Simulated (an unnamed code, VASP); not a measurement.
One calculation of MoS2, two programs

```
Mo S
1.0
     3.18402    0.00000    0.00000
    -1.59201    2.75744    0.00000
     0.00000    0.00000   28.38732
Mo S
3 6
Direct
  0.33333 0.66667 0.22816
  0.33333 0.66667 0.77184
  0.66667 0.33333 0.00000
  0.66667 0.33333 0.17349
  0.66667 0.33333 0.71719
  0.33333 0.66667 0.94533
  0.66667 0.33333 0.28281
  0.66667 0.33333 0.82651
  0.33333 0.66667 0.05467
```

Alike in both runs: task relaxation of cell and atoms; functional PBE; dispersion D3(BJ); k mesh 7 × 7 × 1; occupations fermi-dirac, width 0.05 eV; no spin polarisation.

|  | VASP | unnamed code |
| --- | --- | --- |
| version | VASP 6.6.1 | unnamed code |
| potentials or method | VASP PAW PBE potentials, release 64 (Mo_sv, S) | unnamed-code PAW |
| plane-wave cutoff (eV) | 600 | 420 |
| valence electrons in the cell | 78 | 78 |

|  | VASP | unnamed code | unnamed code less VASP |
| --- | --- | --- | --- |
| gap on the k mesh at the Fermi level, each at its own relaxed structure (eV) | 1.13 | 1.04 | -0.086 |
| relaxed volume (Å³/atom) | 25.49 | 17.89 | -7.598 |
| relaxed length of the cell vector where the two differ most in proportion (Å) | 26.688 | 18.744 | -7.9445 |

One of these differences is far larger than is usual between the two programs; its cause wasn't traced.

Noted on the unnamed code's run: the volume moved by over 15 %; odd divisions of the mesh miss points on the zone boundary, where band edges often lie, so the gap on the mesh can be too wide; the plane-wave basis is chosen anew once the cell has moved, so the energies of steps on either side of that aren't comparable.

Time and hardware:

- unnamed code: 74 s of wall time on 4 threads of an Arm Neoverse V2, started by `dft run input.yaml --threads 4 --pin off --max-ram 11264MiB --backend cpu --events-out ev --progress --plain --runs-dir out`.

Each run was timed once on a host shared with other jobs, which can slow it. The unnamed code's time covers its whole relaxation, of 30 steps. The unnamed code was a development build. These times show the scale of the cost.
